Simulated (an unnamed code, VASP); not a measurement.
**HgTe in VASP and in the unnamed code**

```
Hg Te
1.0
     4.38856    0.00000    0.00000
    -2.19428    3.80061    0.00000
     0.00000    0.00000   10.03442
Hg Te
3 3
Direct
  0.65036 0.65036 0.00000
  0.34964 0.00000 0.66667
  0.00000 0.34964 0.33333
  0.56256 0.56256 0.50000
  0.43744 0.00000 0.16667
  0.00000 0.43744 0.83333
```

Alike in both runs: functional PBEsol; dispersion D3(BJ); k mesh 6 × 6 × 2; no spin polarisation.

The unnamed code relaxed the structure, and its values are those at the end. VASP's run is a single point on that final structure, the one shown.

|  | VASP | unnamed code |
| --- | --- | --- |
| version | VASP 6.6.1 | unnamed code |
| potentials or method | VASP PAW PBE potentials, release 64 (Hg, Te) | plane waves, PAW |
| plane-wave cutoff (eV) | 500 | 420 |
| occupations | gaussian, width 0.01 eV | fixed |
| valence electrons in the cell | 54 | 108 |

|  | VASP | unnamed code | unnamed code less VASP |
| --- | --- | --- | --- |
| pressure (GPa) | 0.2 | 0.0 | -0.25 |
| rms of the force components (eV/Å) | 0.013 | 0.001 | -0.0123 |

VASP's potentials were made for PBE, not for PBEsol. VASP's potentials hold 54 valence electrons a cell and the unnamed code's 108, so a difference there can come from the potentials and not from the codes.

Spin-orbit coupling is off throughout.
